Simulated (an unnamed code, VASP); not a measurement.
# VGe3 in VASP and in the unnamed code

File INCAR:

```
PREC = Accurate ; ENCUT = 500
EDIFF = 1E-7 ; ISMEAR = 0
SIGMA = 0.1 ; LREAL = False
LASPH = True ; NELM = 200
ALGO = Normal ; ISIF = 3
LWAVE = False ; LCHARG = False
ISPIN = 2 ; MAGMOM = 2.31 0 0 0
LORBIT = 11 ; LMAXMIX = 4
GGA = PE ; IBRION = 2
NSW = 90 ; EDIFFG = -0.04
GGA_COMPAT = False ; NELMIN = 4
```

KPOINTS

```
Automatic mesh
0
Gamma
  6 6 6
```

Contents of POSCAR:

```
VGe3
1.0
    0.0000000000      3.0720893812      3.0720893812
    3.0720893812      0.0000000000      3.0720893812
    3.0720893812      3.0720893812      0.0000000000
V Ge
1 3
Direct
    0.0000000000      0.0000000000      0.0000000000
    0.5000000000      0.5000000000      0.5000000000
    0.2500000000      0.2500000000      0.2500000000
    0.7500000000      0.7500000000      0.7500000000
```

Input for the unnamed code:

```yaml
crystal:
  lattice:
    - [0.0, 3.0720893812, 3.0720893812]
    - [3.0720893812, 0.0, 3.0720893812]
    - [3.0720893812, 3.0720893812, 0.0]
  atoms:
    - { symbol: V, position: [0.0, 0.0, 0.0], spin: 2.31 }
    - { symbol: Ge, position: [0.5, 0.5, 0.5] }
    - { symbol: Ge, position: [0.25, 0.25, 0.25] }
    - { symbol: Ge, position: [0.75, 0.75, 0.75] }
basis:
  ecutwfc: 420
kpoints:
  mp_grid: { grid: [6, 6, 6] }
hamiltonian:
  xc: pbe
scf:
  occupations: { method: gaussian, width: 0.1 }
  lower_state_search: "off"
output:
  forces: true
  stress: true
  eigenvalues: true
  populations: true
magnetization:
  spin_polarized: true
relax:
  adjacent_minimum: "off"
  f_tol: 0.04
  max_steps: 70
  cell: { stress_tol: 0.4 }
```

Alike in both runs: task relaxation of cell and atoms; functional PBE; k mesh 6 × 6 × 6; occupations gaussian, width 0.1 eV; collinear spin.

```csv
,VASP,unnamed code
version,VASP 6.6.1,unnamed code
potentials or method,"VASP PAW PBE potentials, release 64 (V_sv, Ge_d), cutoff 500 eV","scalar-relativistic, plane waves, PAW"
valence electrons in the cell,55,55
```

The unnamed code gave:

```
gap on the k mesh at the Fermi level, each at its own relaxed structure (eV)  : none
net moment per atom (μB)                                                      : 0.79
size of the moment on the site where the two differ most (μB)                 : 2.51
relaxed volume (Å³/atom)                                                      : 17.62
relaxed length of the cell vector where the two differ most in proportion (Å) : 4.637
```

Problem. Estimate VASP's values.

Solution. gap on the k mesh at the Fermi level, each at its own relaxed structure (eV): none; net moment per atom (μB): 0.00; size of the moment on the site where the two differ most (μB): 0.00; relaxed volume (Å³/atom): 17.04; relaxed length of the cell vector where the two differ most in proportion (Å): 4.585.

The net moments are unlike, so the other rows may belong to different states. Site moments also hang on the region over which each program counts them. A gap of «none» marks a metal or a gap that the smearing closes.

Noted on VASP's run: the volume moved by over 15 %.

Run times:

- unnamed code: 47 s of wall time on 1 thread of an Intel Xeon Platinum 8259CL (Skylake/Cascade Lake), started by `dft run input.yaml --threads 1 --pin off --max-ram 2560MiB --backend cpu --events-out ev --progress --plain --runs-dir out`.

Each run was timed once on a host shared with other jobs, which can slow it. The unnamed code's time covers its whole relaxation, of 5 steps. The unnamed code was a development build. These times show the scale of the cost.
